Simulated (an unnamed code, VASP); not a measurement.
## One calculation of PtSe2, two programs

```
Pt Se
1.0
     3.65408    0.00000    0.00000
    -1.82704    3.16452    0.00000
     0.00000    0.00000    5.57270
Pt Se
1 2
Direct
  0.00000 0.00000 0.00000
  0.33333 0.66667 0.24064
  0.66667 0.33333 0.75936
```

Change from the starting cell: epitaxial_xy strain -2.0%.

Alike in both runs: task single point; functional HSE06; k mesh 6 × 6 × 4; occupations fermi-dirac, width 0.02 eV; no spin polarisation.

|  | VASP | unnamed code |
| --- | --- | --- |
| version | VASP 6.6.1 | unnamed code |
| potentials or method | VASP PAW PBE potentials, release 64 (Pt, Se) | plane waves, PAW |
| plane-wave cutoff (eV) | 520 | 420 |
| valence electrons in the cell | 22 | 50 |

VASP gave:

- gap on the k mesh at the Fermi level (eV): 0.73
- pressure (GPa): 1.4
- traceless stress, the component that is largest in VASP (GPa): -1.88
- rms of the force components (eV/Å): 0.160

Question: Which values does the unnamed code return?

Answer: gap on the k mesh at the Fermi level (eV): 0.74; pressure (GPa): 1.6; traceless stress, the component that is largest in VASP (GPa): -1.95; rms of the force components (eV/Å): 0.154.

Atom by atom the forces differ by 0.006 eV/Å (rms over components). VASP's potentials hold 22 valence electrons a cell and the unnamed code's 50, so a difference there can come from the potentials and not from the codes. The unnamed code's warnings: stress exchange threshold loose, stress scf threshold loose.

Spin-orbit coupling is off throughout.

Cost of the runs:

|  | VASP | unnamed code |
| --- | --- | --- |
| wall time | not given | 73 s |
| run on | 4 cores (one MPI rank each) | 2 threads |
| processor | Intel Xeon Platinum 8259CL (Skylake/Cascade Lake) | AMD EPYC 7R13 (Zen 3) |
| GPUs | none | 1 NVIDIA H100 GPU |
| launch command | `mpirun -np 4 vasp_std > vasp.out` | not recorded |

Each time is that of a single run on a host shared with other jobs, which can slow it. A run may also have computed things that aren't shown. The unnamed code was a development build.
